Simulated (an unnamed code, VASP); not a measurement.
# Al3B2W in VASP and in the unnamed code

INCAR

```
SYSTEM = Al3B2W
PREC     = Accurate       ! precision mode
ENCUT    = 500            ! plane-wave cutoff, eV
EDIFF    = 1E-7           ! SCF threshold, eV
ISMEAR   = 0              ! smearing method
SIGMA    = 0.2            ! smearing width, eV
LREAL    = .FALSE.        ! projectors in reciprocal space
LASPH    = .TRUE.         ! aspherical terms in the spheres
NELM     = 120            ! most SCF steps
ALGO     = Normal         ! electronic algorithm
ISIF     = 3              ! what is computed and relaxed
LWAVE    = .FALSE.        ! write WAVECAR
LCHARG   = .FALSE.        ! write CHGCAR
GGA      = PE             ! functional
IBRION   = 2              ! ionic algorithm
NSW      = 36             ! ionic steps
EDIFFG   = -0.08          ! ionic threshold
GGA_COMPAT= .FALSE.      
NELMIN   = 4
```

File KPOINTS:

```
Automatic mesh
0
G
  4 4 3
  0 0 0
```

POSCAR

```
Al3B2W
1.0
    3.9928591100      0.0000000000      0.0000000000
    0.0000000000      3.9928591100      0.0000000000
    0.0000000000      0.0000000000      5.6861285800
Al B W
3 2 1
Direct
    0.5000000000      0.5000000000      0.0000000000
    0.0000000000      0.0000000000      0.0000000000
    0.5000000000      0.5000000000      0.5000000000
    0.0000000000      0.5000000000      0.2679100000
    0.5000000000      0.0000000000      0.7320900000
    0.0000000000      0.0000000000      0.5000000000
```

Input for the unnamed code:

```yaml
crystal:
  lattice:
    - [3.99285911, 0.0, 0.0]
    - [0.0, 3.99285911, 0.0]
    - [0.0, 0.0, 5.68612858]
  atoms:
    - { symbol: Al, position: [0.5, 0.5, 0.0] }
    - { symbol: Al, position: [0.0, 0.0, 0.0] }
    - { symbol: Al, position: [0.5, 0.5, 0.5] }
    - { symbol: B, position: [0.0, 0.5, 0.26791] }
    - { symbol: B, position: [0.5, 0.0, 0.73209] }
    - { symbol: W, position: [0.0, 0.0, 0.5] }
basis:
  ecutwfc: 420
kpoints:
  mp_grid: { grid: [4, 4, 3] }
hamiltonian:
  xc: pbe
scf:
  occupations: { method: gaussian, width: 0.2 }
  lower_state_search: "off"
output:
  forces: true
  stress: true
  eigenvalues: true
relax:
  adjacent_minimum: "off"
  f_tol: 0.08
  max_steps: 16
  cell: { stress_tol: 0.8 }
```

Change from the starting cell: species swapped into the Li3MnAs2 type (P-4m2, No. 115).

Alike in both runs: task relaxation of cell and atoms; functional PBE; k mesh 4 × 4 × 3; occupations gaussian, width 0.2 eV; no spin polarisation.

|  | VASP | unnamed code |
| --- | --- | --- |
| version | VASP 6.6.1 | unnamed code |
| potentials or method | VASP PAW PBE potentials, release 64 (Al, B, W_sv) | scalar-relativistic, plane waves, PAW |
| plane-wave cutoff (eV) | 500 | 420 |
| valence electrons in the cell | 29 | 29 |

```csv
,VASP,unnamed code,unnamed code less VASP
"gap on the k mesh at the Fermi level, each at its own relaxed structure (eV)",none,none,-
relaxed volume (Å³/atom),12.62,12.65,+0.034
relaxed length of the cell vector where the two differ most in proportion (Å),5.471,5.476,+0.0049
```

A gap of «none» marks a metal or a gap that the smearing closes.

The k mesh is coarse, so the values compare programs but aren't converged. Neither program's run includes spin-orbit coupling. Noted on VASP's run: the volume moved by over 15 %.

Cost of the runs:

|  | VASP | unnamed code |
| --- | --- | --- |
| wall time | not given | 18 s |
| run on | 1 core | 1 thread |
| processor | Intel Xeon Platinum 8259CL (Skylake/Cascade Lake) | Arm Neoverse V2 |
| launch command | `mpirun -np 1 vasp_std > vasp.out` | `dft run input.yaml --threads 1 --pin off --max-ram 2560MiB --backend cpu --events-out ev --progress --plain --runs-dir out` |

Each time is that of a single run on a shared host, so it is rough. The unnamed code's time covers its whole relaxation, of 7 steps. The unnamed code was a development build.
